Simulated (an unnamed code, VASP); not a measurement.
## Te2Mo in VASP and in the unnamed code

File INCAR:

```
SYSTEM = Te2Mo
PREC = Accurate
ENCUT = 400
EDIFF = 1E-6
ISMEAR = 0
SIGMA = 0.04
LREAL = .False.
LASPH = .True.
NELM = 120
ALGO = Normal
ISIF = 2
LWAVE = .False.
LCHARG = .False.
LDIPOL = .True.
IDIPOL = 3
DIPOL = 0.5 0.5 0.366
GGA = PS
IVDW = 13
NBANDS = 20
GGA_COMPAT = .False.
NELMDL = -8
```

The input KPOINTS:

```
regular mesh
0
Gamma
  12 12 1
  0 0 0
```

The input POSCAR:

```
Te2Mo
1.0
    3.4639827934      0.0000000000      0.0000000000
   -1.7319913967      2.9998970974      0.0000000000
    0.0000000000      0.0000000000     25.4600000000
Te Mo
2 1
Direct
    0.6666666667      0.3333333333      0.2952118380
    0.6666666667      0.3333333333      0.4372556843
    0.3333333333      0.6666666667      0.3663003042
```

Input for the unnamed code:

```yaml
crystal:
  lattice:
    - [3.4639827934, 0.0, 0.0]
    - [-1.7319913967, 2.9998970974, 0.0]
    - [0.0, 0.0, 25.46]
  atoms:
    - { symbol: Te, position: [0.6666666667, 0.3333333333, 0.295211838] }
    - { symbol: Mo, position: [0.3333333333, 0.6666666667, 0.3663003042] }
    - { symbol: Te, position: [0.6666666667, 0.3333333333, 0.4372556843] }
basis:
  ecutwfc: 420
kpoints:
  mp_grid: { grid: [12, 12, 1] }
hamiltonian:
  xc: pbesol
  dispersion: d4
  pseudopotentials: { kind: paw, paw: { folder: soft_1 } }
scf:
  occupations: { method: gaussian, width: 0.04 }
  n_extra_bands: 7
  max_iter: 160
output:
  forces: true
  eigenvalues: true
  write_density: true
  write_potential: true
  elf: true
  volumetric_format: npy
efield:
  axis: 3
  dipole_correction: true
```

Alike in both runs: task single point; functional PBEsol; dispersion D4; k mesh 12 × 12 × 1; occupations gaussian, width 0.04 eV; no spin polarisation.

```csv
,VASP,unnamed code
version,VASP 6.6.1,unnamed code
potentials or method,"VASP PAW PBE potentials, release 64 (Te, Mo_sv), cutoff 400 eV","scalar-relativistic, plane waves, PAW"
valence electrons in the cell,26,46
```

VASP gave:

```
gap on the k mesh at the Fermi level (eV) : 1.27
least direct gap on the mesh (eV)         : 1.27
rms of the force components (eV/Å)        : 0.029
```

Q: Which values does the unnamed code return?

A: gap on the k mesh at the Fermi level (eV): 1.27; least direct gap on the mesh (eV): 1.27; rms of the force components (eV/Å): 0.019.

VASP's potentials were made for PBE, not for PBEsol, and the unnamed code warns of the same on its side. VASP's potentials hold 26 valence electrons a cell and the unnamed code's 46, so a difference there can come from the potentials and not from the codes. The unnamed code's warnings: xc potential rough in thin density.

Neither program's run includes spin-orbit coupling.

Run times:

|  | VASP | unnamed code |
| --- | --- | --- |
| wall time | not given | 5.6 s |
| run on | 1 core | 2 threads |
| processor | Intel Xeon Platinum 8375C (Ice Lake) | Intel Xeon 6975P-C (Granite Rapids) |
| launch command | `mpirun -np 1 vasp_std > vasp.out` | `dft run input.yaml --threads 2 --pin off --max-ram 5120MiB --backend cpu --events-out ev --progress --plain --runs-dir out` |

Each time is that of a single run on a shared host, so it is rough. A time includes anything else that the run computed. The unnamed code was a development build. These times show the scale of the cost.
